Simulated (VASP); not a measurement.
# Si6As (P-3m1) in VASP: further runs

Si6As is run at these levels: PBE; tasks: single point.

All numbers are computed with VASP 6.6.1; they aren't measurements. Logs are shortened: lines on timing, memory, paths and dates and some standing lists are left out, and cuts for length are marked.

**1. The cell of the first run**

It takes space group P-3m1 (No. 164, trigonal). The conventional cell has a = 3.840 Å, b = 3.840 Å, c = 23.547 Å, α = 90.00°, β = 90.00°, γ = 120.00°. Si (site symmetry 3m) has 4 Si at 2.35 Å within 3.1 Å. Si (site symmetry 3m) has 1 Si at 2.35 Å and 3 As at 2.45 Å within 3.1 Å. Si (site symmetry 3m) has 4 Si at 2.35 to 2.37 Å within 3.1 Å. Within 3.1 Å of Si (site symmetry 3m) lie 4 Si at 2.36 to 2.37 Å. Within 3.1 Å of Si (site symmetry 3m) lie 4 Si at 2.36 to 2.37 Å. Within 3.1 Å of Si (site symmetry 3m) lie 4 Si at 2.36 to 2.37 Å. As (site symmetry 3m) has 3 Si at 2.45 Å within 3.2 Å.

**2. Single point, PBE**

INCAR

```
ALGO     = Normal         # electronic algorithm
EDIFF    = 1E-6           # SCF threshold, eV
ENCUT    = 500            # plane-wave cutoff, eV
GGA      = PE             # functional
GGA_COMPAT= F            
ISIF     = 2              # what is computed and relaxed
ISMEAR   = 0              # smearing method
LASPH    = T              # aspherical terms in the spheres
LCHARG   = F              # write CHGCAR
LREAL    = F              # projectors in reciprocal space
LWAVE    = F              # write WAVECAR
NBANDS   = 42             # bands
NELM     = 120            # most SCF steps
PREC     = Accurate       # precision mode
SIGMA    = 0.2            # smearing width, eV
```

KPOINTS

```
k-points
0
Gamma
  5 5 1
```

POSCAR

```
Si6As
1.0
    3.8396321644      0.0000000000      0.0000000000
   -1.9198160822      3.3252189956      0.0000000000
    0.0000000000      0.0000000000     23.5466102373
Si As
12 2
Direct
    0.6666666667      0.3333333333      0.7143753383
    0.6666666667      0.3333333333      0.6145587052
    0.0000000000      0.0000000000      0.7480241857
    0.3333333333      0.6666666667      0.2856246617
    0.3333333333      0.6666666667      0.3854412948
    0.0000000000      0.0000000000      0.2519758143
    0.3333333333      0.6666666667      0.9830247496
    0.3333333333      0.6666666667      0.8824711472
    0.6666666667      0.3333333333      0.0169752504
    0.6666666667      0.3333333333      0.1175288528
    0.0000000000      0.0000000000      0.1514273886
    0.0000000000      0.0000000000      0.8485726114
    0.3333333333      0.6666666667      0.5701950095
    0.6666666667      0.3333333333      0.4298049905
```

Potentials or basis: VASP PAW PBE potentials, release 64 (Si, As).

The run is started by

```sh
cat potpaw_PBE.64/Si/POTCAR potpaw_PBE.64/As/POTCAR > POTCAR
mpirun -np 1 vasp_std > vasp.out
```

OUTCAR:

```text
EDIFF = 1E-6
   ENCUT = 500
   GGA = PE
   ISIF = 2
   ISMEAR = 0
   LASPH = T
   LREAL = F
   NELM = 120
   PREC = Accurate

 ion  position               nearest neighbor table
   1  0.667  0.333  0.714-   2 2.35   3 2.35   3 2.35   3 2.35
   2  0.667  0.333  0.615-   1 2.35  13 2.45  13 2.45  13 2.45
   3  0.000  0.000  0.748-   1 2.35   1 2.35   1 2.35  12 2.37
   4  0.333  0.667  0.286-   5 2.35   6 2.35   6 2.35   6 2.35
   5  0.333  0.667  0.385-   4 2.35  14 2.45  14 2.45  14 2.45
   6  0.000  0.000  0.252-   4 2.35   4 2.35   4 2.35  11 2.37
   7  0.333  0.667  0.983-   9 2.36   9 2.36   9 2.36   8 2.37
   8  0.333  0.667  0.882-  12 2.36  12 2.36  12 2.36   7 2.37
   9  0.667  0.333  0.017-   7 2.36   7 2.36   7 2.36  10 2.37
  10  0.667  0.333  0.118-  11 2.36  11 2.36  11 2.36   9 2.37
  11  0.000  0.000  0.151-  10 2.36  10 2.36  10 2.36   6 2.37
  12  0.000  0.000  0.849-   8 2.36   8 2.36   8 2.36   3 2.37
  13  0.333  0.667  0.570-   2 2.45   2 2.45   2 2.45
  14  0.667  0.333  0.430-   5 2.45   5 2.45   5 2.45

  LATTYP: Found a hexagonal cell.
 ALAT       =     3.8396321644
 C/A-ratio  =     6.1325171863

  Lattice vectors:

 A1 = (   3.8396321644,   0.0000000000,   0.0000000000)
 A2 = (  -1.9198160822,   3.3252189956,   0.0000000000)
 A3 = (   0.0000000000,   0.0000000000,  23.5466102373)

Analysis of symmetry for initial positions (statically):
=====================================================================
 Subroutine PRICEL returns:
 Original cell was already a primitive cell.

 Routine SETGRP: Setting up the symmetry group for a
 hexagonal supercell.

 Subroutine GETGRP returns: Found 12 space group operations
 (whereof 12 operations were pure point group operations)
 out of a pool of 24 trial point group operations.

The static configuration has the point symmetry D_3d.

Analysis of symmetry for dynamics (positions and initial velocities):
=====================================================================
 Subroutine PRICEL returns:
 Original cell was already a primitive cell.

 Routine SETGRP: Setting up the symmetry group for a
 hexagonal supercell.

 Subroutine GETGRP returns: Found 12 space group operations
 (whereof 12 operations were pure point group operations)
 out of a pool of 24 trial point group operations.

The dynamic configuration has the point symmetry D_3d.

 Subroutine INISYM returns: Found 12 space group operations
 (whereof 12 operations are pure point group operations),
 and found     1 'primitive' translations

----------------------------------------------------------------------------------------

                                     Primitive cell

  volume of cell :     300.6341

  direct lattice vectors                    reciprocal lattice vectors
     3.839632164  0.000000000  0.000000000     0.260441615  0.150366036  0.000000000
    -1.919816082  3.325218996  0.000000000     0.000000000  0.300732072  0.000000000
     0.000000000  0.000000000 23.546610237     0.000000000  0.000000000  0.042468958

  length of vectors
     3.839632164  3.839632164 23.546610237     0.300732072  0.300732072  0.042468958

  position of ions in fractional coordinates (direct lattice)
     0.666666667  0.333333333  0.714375338
     0.666666667  0.333333333  0.614558705
     0.000000000  0.000000000  0.748024186
     0.333333333  0.666666667  0.285624662
     0.333333333  0.666666667  0.385441295
     0.000000000  0.000000000  0.251975814
     0.333333333  0.666666667  0.983024750
     0.333333333  0.666666667  0.882471147
     0.666666667  0.333333333  0.016975250
     0.666666667  0.333333333  0.117528853
     0.000000000  0.000000000  0.151427389
     0.000000000  0.000000000  0.848572611
     0.333333333  0.666666667  0.570195009
     0.666666667  0.333333333  0.429804991

  ion indices of the primitive-cell ions
   primitive index   ion index
                 1           1
                 2           2
                 3           3
                 4           4
                 5           5
                 6           6
                 7           7
                 8           8
                 9           9
                10          10
                11          11
                12          12
                13          13
                14          14

----------------------------------------------------------------------------------------

 KPOINTS: k-points

Automatic generation of k-mesh.
 Grid dimensions read from file:
 generate k-points for:    5    5    1

 Generating k-lattice:

  Cartesian coordinates                     Fractional coordinates (reciprocal lattice)
     0.052088323  0.030073207  0.000000000     0.200000000  0.000000000  0.000000000
     0.000000000  0.060146414  0.000000000     0.000000000  0.200000000  0.000000000
     0.000000000  0.000000000  0.042468958     0.000000000  0.000000000  1.000000000

  Length of vectors
     0.060146414  0.060146414  0.042468958

  Shift w.r.t. Gamma in fractional coordinates (k-lattice)
     0.000000000  0.000000000  0.000000000

 Subroutine IBZKPT returns following result:
 ===========================================

 Found      5 irreducible k-points:

 Following reciprocal coordinates:
            Coordinates               Weight
  0.000000  0.000000  0.000000      1.000000
  0.200000  0.000000  0.000000      6.000000
  0.400000  0.000000  0.000000      6.000000
  0.200000  0.200000  0.000000      6.000000
  0.400000  0.200000  0.000000      6.000000
   k-points           NKPTS =      5   k-points in BZ     NKDIM =      5   number of bands    NBANDS=     42
   number of dos      NEDOS =    301   number of ions     NIONS =     14
   total plane-waves  NPLWV = 141120
   dimension x,y,z NGX =    28 NGY =   28 NGZ =  180
   dimension x,y,z NGXF=    56 NGYF=   56 NGZF=  360
   ions per type =              12   2
   NGX,Y,Z   is equivalent  to a cutoff of  12.12, 12.12, 12.71 a.u.
   NGXF,Y,Z  is equivalent  to a cutoff of  24.25, 24.25, 25.42 a.u.
 SYSTEM =  unknown system
   PREC   = accura    normal or accurate (medium, high low for compatibility)
   ISTART =      0    job   : 0-new  1-cont  2-samecut
   ICHARG =      2    charge: 1-file 2-atom 10-const
   ISPIN  =      1    spin polarized calculation?
   LNONCOLLINEAR =      F non collinear calculations
   LSORBIT =      F    spin-orbit coupling
   LASPH  =      T    aspherical Exc in radial PAW
   ENCUT  =  500.0 eV  36.75 Ry    6.06 a.u.   7.00  7.00 42.93*2*pi/ulx,y,z
   NELM   =    120;   NELMIN=  2; NELMDL= -5     # of ELM steps
   EDIFF  = 0.1E-05   stopping-criterion for ELM
   LREAL  =      F    real-space projection
   EDIFFG = 0.1E-04   stopping-criterion for IOM
   NSW    =      0    number of steps for IOM
   IBRION =     -1    ionic relax: 0-MD 1-quasi-New 2-CG
   NFREE  =      0    steps in history (QN), initial steepest desc. (CG)
   ISIF   =      2    stress and relaxation
   ISYM   =      2    0-nonsym 1-usesym 2-fastsym
   POTIM  = 0.5000    time-step for ionic-motion
   TEBEG  =    0.0;   TEEND  =   0.0 temperature during run
   PSTRESS=    0.0 pullay stress
   NELECT =      58.0000    total number of electrons
   NUPDOWN=      -1.0000    fix difference up-down
   EMIN   =  10.00;   EMAX   =-10.00  energy-range for DOS
   EFERMI =   0.00;   METHOD = LEGACY
   ISMEAR =     0;   SIGMA  =   0.20  broadening in eV -4-tet -1-fermi 0-gaus
   EFERMI_NEDOS =   21; number of points for ismear=-14 and -15
   IALGO  =     38    algorithm
   IMIX   =      4    mixing-type and parameters
     AMIX     =   0.40;   BMIX     =  1.00
     AMIX_MAG =   1.60;   BMIX_MAG =  1.00
  volume/ion in A,a.u.               =      21.47       144.91
  Fermi-wavevector in a.u.,A,eV,Ry     =   0.945957  1.787600 12.174965  0.894835
  Thomas-Fermi vector in A             =   2.073909
   LORBIT       =      0    0 simple, 1 ext, 2 COOP (PROOUT), +10 PAW based schemes
   GGA     = PE    functional components
   LHFCALC =     F    Hartree Fock is set to
   AEXX    =    0.0000 exact exchange contribution
   IVDW    =     0    specifies the selected vdW correction
   LEPSILON=     F    determine dielectric tensor
   LRPA    =     F    only Hartree local field effects (RPA)
 non-spin polarized calculation
 Gauss-broadening in eV      SIGMA  =   0.20
  energy-cutoff  :      500.00
  volume of cell :      300.63
 maximum number of plane-waves:      7659
 NGX is ok and might be reduce to    28

 number of electron      57.9999999 magnetization

 Free energy of the ion-electron system (eV)
  ---------------------------------------------------
  ext. energy  EPLUGINS =         0.00000000
  ---------------------------------------------------
  free energy    TOTEN  =       -74.34985612 eV

  energy without entropy =      -74.34936495  energy(sigma->0) =      -74.34961054

 E-fermi :   5.3814     XC(G=0):  -9.1915

 val. band max:        4.9955780531   @ k =   0.0000   0.0000   0.0000
 cond. band min:       5.8134364176   @ k =   0.4000   0.0000   0.0000
 fundamental gap:      0.8178583646
 Fermi energy:         5.3814474536

 k-point     1 :       0.0000    0.0000    0.0000
  band No.  band energies     occupation
      1      -7.5566      2.00000
      2      -7.4035      2.00000
      3      -6.7026      2.00000
      4      -6.3930      2.00000
      5      -5.9563      2.00000
      6      -5.3826      2.00000
[... 33 lines left out ...]
     40       7.8009      0.00000
     41       8.1607      0.00000

 k-point     2 :       0.2000    0.0000    0.0000
  band No.  band energies     occupation
      1      -7.1302      2.00000
      2      -6.9791      2.00000
      3      -6.2436      2.00000
      4      -5.9416      2.00000
      5      -5.5103      2.00000
      6      -4.9422      2.00000
[... 33 lines left out ...]
     40       8.6221      0.00000
     41       8.7711      0.00000

 k-point     3 :       0.4000    0.0000    0.0000
  band No.  band energies     occupation
      1      -6.0581      2.00000
      2      -5.9265      2.00000
      3      -4.9833      2.00000
      4      -4.7440      2.00000
      5      -4.3790      2.00000
      6      -3.9136      2.00000
[... 33 lines left out ...]
     40       8.4449      0.00000
     41       8.5704      0.00000

 k-point     4 :       0.2000    0.2000    0.0000
  band No.  band energies     occupation
      1      -6.3521      2.00000
      2      -6.2107      2.00000
      3      -5.3664      2.00000
      4      -5.0914      2.00000
      5      -4.6847      2.00000
      6      -4.1497      2.00000
[... 33 lines left out ...]
     40       8.9163      0.00000
     41       9.0691      0.00000

 k-point     5 :       0.4000    0.2000    0.0000
  band No.  band energies     occupation
      1      -5.5054      2.00000
      2      -5.4236      2.00000
      3      -4.1106      2.00000
      4      -4.0291      2.00000
      5      -3.8620      2.00000
      6      -3.6396      2.00000
[... 33 lines left out ...]
     40       8.8675      0.00000
     41       8.9392      0.00000
 [bands above 41 left out]

------------------------ aborting loop because EDIFF is reached ----------------------------------------

  FORCE on cell =-STRESS in cart. coord.  units (eV):
  Direction    XX          YY          ZZ          XY          YZ          ZX
  --------------------------------------------------------------------------------------
  -------------------------------------------------------------------------------------
  Total       -0.1972185     -0.1972185      0.1420147      0.0000000      0.0000000      0.0000000
  in kB       -1.0510419     -1.0510419      0.7568425      0.0000000      0.0000000      0.0000000
  external PRESSURE =      -0.4484138 kB  Pullay stress =       0.0000000 kB

 VOLUME and BASIS-vectors are now :
 -----------------------------------------------------------------------------
  energy-cutoff  :      500.00
  volume of cell :      300.63
      direct lattice vectors                 reciprocal lattice vectors
     3.839632164  0.000000000  0.000000000     0.260441615  0.150366036  0.000000000
    -1.919816082  3.325218996  0.000000000     0.000000000  0.300732072  0.000000000
     0.000000000  0.000000000 23.546610237     0.000000000  0.000000000  0.042468958

 POSITION                                       TOTAL-FORCE (eV/Angst)
 -----------------------------------------------------------------------------------
      1.91982      1.10841     16.82112        -0.000000      0.000000      0.010591
      1.91982      1.10841     14.47077         0.000000      0.000000      0.095866
      0.00000      0.00000     17.61343         0.000000     -0.000000     -0.004293
     -0.00000      2.21681      6.72549         0.000000     -0.000000     -0.010591
     -0.00000      2.21681      9.07584         0.000000     -0.000000     -0.095866
      0.00000      0.00000      5.93318        -0.000000      0.000000      0.004293
     -0.00000      2.21681     23.14690        -0.000000     -0.000000      0.012321
     -0.00000      2.21681     20.77920        -0.000000      0.000000     -0.001437
      1.91982      1.10841      0.39971        -0.000000      0.000000     -0.012321
      1.91982      1.10841      2.76741         0.000000     -0.000000      0.001437
      0.00000      0.00000      3.56560        -0.000000      0.000000     -0.018681
      0.00000      0.00000     19.98101         0.000000      0.000000      0.018681
     -0.00000      2.21681     13.42616        -0.000000      0.000000     -0.051750
      1.91982      1.10841     10.12045         0.000000     -0.000000      0.051750
 -----------------------------------------------------------------------------------
    total drift:                               -0.000000      0.000000      0.000000

  FREE ENERGIE OF THE ION-ELECTRON SYSTEM (eV)
  ---------------------------------------------------
  free  energy   TOTEN  =       -74.3498561231 eV

  energy  without entropy=      -74.3493649501  energy(sigma->0) =      -74.34961054
```

It took 1.8 min on 1 thread of Intel Xeon (Emerald Rapids), shared host; peak memory 0.36 GiB.

What came out:

| Item | Value |
| --- | --- |
| Free energy | -74.3499 eV |
| Pressure | 0.0 GPa |
| Largest force | 0.096 eV/Å |
| Band gap on the k mesh | 0.82 eV (least direct gap 1.17 eV) |

Forces on the atoms (eV/Å):
```
Si   0.000  0.000  0.011
Si   0.000  0.000  0.096
Si   0.000  0.000 -0.004
Si   0.000  0.000 -0.011
Si   0.000  0.000 -0.096
Si   0.000  0.000  0.004
Si   0.000  0.000  0.012
Si   0.000  0.000 -0.001
Si   0.000  0.000 -0.012
Si   0.000  0.000  0.001
Si   0.000  0.000 -0.019
Si   0.000  0.000  0.019
As   0.000  0.000 -0.052
As   0.000  0.000  0.052
```

Stress tensor (GPa, compression positive):
```
-0.11  0.00  0.00
 0.00 -0.11  0.00
 0.00  0.00  0.08
```

Caveat: this functional lacks dispersion, which binds layers or chains, so the pressure and a relaxed spacing across them are unreliable.

**3. Single point, PBE**

INCAR

```
PREC     = Accurate       # precision mode
ENCUT    = 500            # plane-wave cutoff, eV
EDIFF    = 1E-6           # SCF threshold, eV
ISMEAR   = 0              # smearing method
SIGMA    = 0.2            # smearing width, eV
LREAL    = False          # projectors in reciprocal space
LASPH    = True           # aspherical terms in the spheres
NELM     = 120            # most SCF steps
ALGO     = Normal         # electronic algorithm
ISIF     = 2              # what is computed and relaxed
LWAVE    = False          # write WAVECAR
LCHARG   = False          # write CHGCAR
GGA      = PE             # functional
NBANDS   = 24             # bands
GGA_COMPAT= False
```

KPOINTS

```
Automatic mesh
0
Gamma
  4 4 3
```

POSCAR

```
Si6As
1.0
    4.9271891083      0.0000000000      0.0000000000
   -2.4635945542      4.2670709371      0.0000000000
    0.0000000000      0.0000000000      6.9561712594
Si As
6 1
Direct
    0.1672558806      0.8327441194      0.3273608716
    0.1672558806      0.3345117611      0.3273608716
    0.6654882389      0.8327441194      0.3273608716
    0.8327441194      0.1672558806      0.6726391284
    0.3345117611      0.1672558806      0.6726391284
    0.8327441194      0.6654882389      0.6726391284
    0.0000000000      0.0000000000      0.0000000000
```

Potentials or basis: VASP PAW PBE potentials, release 64 (Si, As).

The run is started by

```sh
cat potpaw_PBE.64/Si/POTCAR potpaw_PBE.64/As/POTCAR > POTCAR
mpirun -np 1 vasp_std > vasp.out
```

Run time: 72 s. Hardware: 1 thread of Intel Xeon 8481C, shared host; peak memory 0.24 GiB.

Results (log left out):

- Free energy: -33.4097 eV
- Pressure: 0.1 GPa
- Largest force: 0.033 eV/Å
- Band gap on the k mesh: zero (an odd number of electrons rules out a gap without spin polarisation)

Forces on the atoms (eV/Å):
```
Si  -0.025  0.014  0.015
Si   0.000 -0.029  0.015
Si   0.025  0.014  0.015
Si   0.025 -0.014 -0.015
Si  -0.025 -0.014 -0.015
Si   0.000  0.029 -0.015
As   0.000  0.000  0.000
```

Stress tensor (GPa, compression positive):
```
-0.03  0.00  0.00
 0.00 -0.03  0.00
 0.00  0.00  0.21
```

Levels at points of the mesh, in eV from the Fermi level:
```tsv
k point	band 13	band 14	band 15	band 16	band 17	band 18
(0.00, 0.00, 0.00)	-1.74	-1.74	-1.33	-1.33	-0.97	1.16
(0.50, 0.00, 0.00)	-0.59	0.61	0.68	1.07	1.18	1.90
```

Caveat: the k points lie up to 0.37 Å⁻¹ apart, too coarse for converged energies and pressures of a metal; an odd number of electrons without spin polarisation forces a metal; a magnetic or distorted state may lie lower.

The gap in the log of VASP goes by the Fermi energy; the results here count the filled bands.